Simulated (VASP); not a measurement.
A run of VASP 6.6.1:

Contents of INCAR:

```
SYSTEM = B2As3
  ALGO = Normal
  EDIFF = 1E-6
  ENCUT = 500
  GGA = PE
  GGA_COMPAT = .FALSE.
  ISIF = 2
  ISMEAR = 0
  LASPH = .TRUE.
  LCHARG = .FALSE.
  LREAL = .FALSE.
  LWAVE = .FALSE.
  NBANDS = 18
  NELM = 120
  PREC = Accurate
  SIGMA = 0.2
```

The input KPOINTS:

```
k-points
0
G
  4 4 4
  0 0 0
```

POSCAR

```
B2As3
1.0
    2.6156875674      1.5101679211      4.0865043175
   -2.6156875674      1.5101679211      4.0865043175
    0.0000000000     -3.0203358423      4.0865043175
B As
2 3
Direct
    0.8458101390      0.8458101390      0.8458101390
    0.1541898610      0.1541898610      0.1541898610
    0.0000000000      0.0000000000      0.0000000000
    0.6900810371      0.6900810371      0.6900810371
    0.3099189629      0.3099189629      0.3099189629
```

Potentials or basis: VASP PAW PBE potentials, release 64 (B, As).

The run is started by

```sh
$ cat potpaw_PBE.64/B/POTCAR potpaw_PBE.64/As/POTCAR > POTCAR
$ mpirun -np 1 vasp_std > vasp.out
```

Hardware: 1 thread of Intel Xeon 8481C (shared host).

Q: How long does it take, and how much memory?

A: It took 26 s on 1 thread of Intel Xeon 8481C, with other jobs on the host, peak memory 0.23 GiB. Counts: scf iterations 14, k points 13.
